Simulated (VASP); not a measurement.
Ti2O, 3 atoms in the cell. Symmetry: P-3m1, No. 164, trigonal system. The conventional cell has a = 2.919 Å, b = 2.919 Å, c = 4.713 Å, α = 90.00°, β = 90.00°, γ = 120.00°. Within 2.8 Å of Ti (site symmetry 3m) lie 3 O at 2.14 Å and 3 Ti at 2.68 Å. O (site symmetry -3m) has 6 Ti at 2.14 Å within 2.8 Å. 

- Program: VASP 6.6.1
- Task: single point
- Functional: PBEsol
- Potentials or basis: VASP PAW PBE potentials, release 64 (Ti_sv, O)
- Cutoff: 600 eV
- k mesh: 8 × 8 × 5
- Occupations: methfessel-paxton, width 0.15 eV
- Spin: no spin polarisation
- Dipole correction: no
- Further INCAR settings: ALGO = Normal; EDIFF = 1e-06; NBANDS = 22

Potentials or basis: VASP PAW PBE potentials, release 64 (Ti_sv, O).

Command:

```console
$ cat potpaw_PBE.64/Ti_sv/POTCAR potpaw_PBE.64/O/POTCAR > POTCAR
$ mpirun -np 1 vasp_std > vasp.out
```

Hardware: 1 thread of Intel Xeon 8481C, with other jobs on the host.

Task: Estimate the wall time of this run.

Result: Run time: 38 s on 1 thread of Intel Xeon 8481C, with other jobs on the host, peak memory 0.18 GiB. Counts: scf iterations 14, k points 40.
